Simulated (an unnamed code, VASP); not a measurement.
# Two plane-wave programs on WSeS

```xyz
3
Lattice="3.2742 0.0000 0.0000 -1.6371 2.8356 0.0000 0.0000 0.0000 24.5200" Properties=species:S:1:pos:R:3 pbc="T T T"
S     0.0000    1.8904   13.6043
W     1.6371    0.9452   15.1053
Se    0.0000    1.8904   16.7829
```

Alike in both runs: task single point; functional PBEsol; dispersion D3(BJ); k mesh 12 × 12 × 1; occupations gaussian, width 0.04 eV; no spin polarisation.

|  | VASP | unnamed code |
| --- | --- | --- |
| version | VASP 6.6.1 | unnamed code |
| potentials or method | VASP PAW PBE potentials, release 64 (S, W_sv, Se), cutoff 400 eV | scalar-relativistic, plane waves, PAW |
| valence electrons in the cell | 26 | 36 |

The unnamed code gave:

```
gap on the k mesh at the Fermi level (eV) : 1.39
least direct gap on the mesh (eV)         : 1.55
rms of the force components (eV/Å)        : 0.041
```

**Question.** Which values does VASP return?

**Answer.** gap on the k mesh at the Fermi level (eV): 1.40; least direct gap on the mesh (eV): 1.55; rms of the force components (eV/Å): 0.049.

VASP's potentials were made for PBE, not for PBEsol, and the unnamed code warns of the same on its side. Atom by atom the forces differ by 0.024 eV/Å (rms over components). VASP's potentials hold 26 valence electrons a cell and the unnamed code's 36, so a difference there can come from the potentials and not from the codes. The unnamed code's warnings: xc potential rough in thin density.

Spin-orbit coupling is off throughout.

Cost of the runs:

|  | VASP | unnamed code |
| --- | --- | --- |
| wall time | not given | 7.4 s |
| run on | 1 core | 2 threads |
| processor | Intel Xeon Platinum 8375C (Ice Lake) | Arm Neoverse V1 |
| launch command | `mpirun -np 1 vasp_std > vasp.out` | `dft run input.yaml --threads 2 --pin off --max-ram 5120MiB --backend cpu --events-out ev --progress --plain --runs-dir out` |

Each time is that of a single run on a shared host, so it is rough. A run may also have computed things that aren't shown. The unnamed code was a development build. These times show the scale of the cost.
